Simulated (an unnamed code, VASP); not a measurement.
# One calculation of C, two programs

```
C
1.0
     1.23493    0.71299    6.67508
    -1.23493    0.71299    6.67508
     0.00000   -1.42597    6.67508
C
4
Direct
  0.91830 0.91830 0.91830
  0.25159 0.25159 0.25159
  0.74841 0.74841 0.74841
  0.08170 0.08170 0.08170
```

Alike in both runs: functional BLYP; dispersion D3(BJ); k mesh 12 × 12 × 12; no spin polarisation.

The unnamed code relaxed the structure, and its values are those at the end. VASP's run is a single point on that final structure, the one shown.

```csv
,VASP,unnamed code
version,VASP 6.6.1,unnamed code
potentials or method,"VASP PAW PBE potentials, release 64 (C), cutoff 520 eV","plane waves, PAW"
occupations,"methfessel-paxton of order 1, width 0.0486 eV",cold
valence electrons in the cell,16,16
```

|  | VASP | unnamed code | unnamed code less VASP |
| --- | --- | --- | --- |
| pressure (GPa) | 0.3 | 0.0 | -0.35 |

VASP's potentials were made for PBE, not for BLYP. The unnamed code's warnings: smearing energy in gap.
